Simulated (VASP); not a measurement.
Crystal: SiGe.

```
Ge Si
1.0
     3.21015    0.00000    0.00000
     0.00000    3.21015    0.00000
     0.00000    0.00000    3.21015
Ge Si
1 1
Direct
  0.00000 0.00000 0.00000
  0.50000 0.50000 0.50000
```

Base run:

* Program: VASP 6.6.1
* Functional: PBE
* Potentials or basis: VASP PAW PBE potentials, release 64 (Ge_d, Si)
* Cutoff: 500 eV
* k mesh: 6 × 6 × 6
* Occupations: fermi-dirac, width 0.02 eV
* Spin: no spin polarisation

Its results: band gap on the k mesh zero (bands 9 and 10 overlap by 5.33 eV); pressure 4.3 GPa.

Q: The run is repeated on the same cell with these changes: functional from PBE to PBEsol; k mesh from 6 × 6 × 6 to 8 × 8 × 8. What comes out?

A: Band gap on the k mesh zero (bands 9 and 10 overlap by 5.34 eV); pressure -1.4 GPa.

Several settings changed at once.

Caveats: the structure was generated, so it needn't be the stable form of SiGe; the cell stands under pressure (at least some runs); the PAW data sets were made with another functional, which shifts forces and pressure a little (at least some runs).

Wall-clock times with 2 atoms in the input: PBEsol single point, 5.5 s on one MPI rank of Intel Xeon 8481C; PBE single point, 6 s on one MPI rank of Intel Xeon (Emerald Rapids). Launch command: `mpirun -np 1 vasp_std > vasp.out`. This isn't a like-for-like benchmark. The hosts were shared with other jobs.
